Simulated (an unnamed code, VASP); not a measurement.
Pt in VASP and in the unnamed code

```
CELL_PARAMETERS angstrom
-1.58422 1.58422 1.58422
1.58422 -1.58422 1.58422
1.58422 1.58422 -1.58422
ATOMIC_POSITIONS crystal
Pt 0.00000 0.00000 0.00000
```

Alike in both runs: task relaxation of cell and atoms; functional PBE-based screened hybrid with a share of 0.25 of exact exchange and HFSCREEN = 0.3; k mesh 6 × 6 × 6; occupations fermi-dirac, width 0.05 eV; no spin polarisation.

|  | VASP | unnamed code |
| --- | --- | --- |
| version | VASP 6.6.1 | unnamed code |
| potentials or method | VASP PAW PBE potentials, release 64 (Pt) | unnamed-code PAW |
| plane-wave cutoff (eV) | 600 | 420 |
| valence electrons in the cell | 10 | 18 |

```csv
,VASP,unnamed code,unnamed code less VASP
"gap on the k mesh at the Fermi level, each at its own relaxed structure (eV)",none,none,-
relaxed volume (Å³/atom),15.39,15.36,-0.028
relaxed length of the cell vector where the two differ most in proportion (Å),2.714,2.713,-0.0017
```

VASP's potentials were made for PBE, not for PBE-based screened hybrid. A gap of «none» marks a metal or a gap that the smearing closes. VASP's potentials hold 10 valence electrons a cell and the unnamed code's 18, so a difference there can come from the potentials and not from the codes.

The k mesh is coarse, so the values compare programs but aren't converged. Spin-orbit coupling is off throughout. Noted on the unnamed code's run: the plane-wave basis is chosen anew once the cell has moved, so the energies of steps on either side of that aren't comparable.

Time and hardware:

- unnamed code: 43 s of wall time on 1 NVIDIA H100 GPU, with 2 threads of an AMD EPYC 7R13 (Zen 3).

Each time is that of a single run on a host shared with other jobs, which can slow it. The unnamed code's time covers its whole relaxation, of 5 steps. The unnamed code was a development build. These times show the scale of the cost.
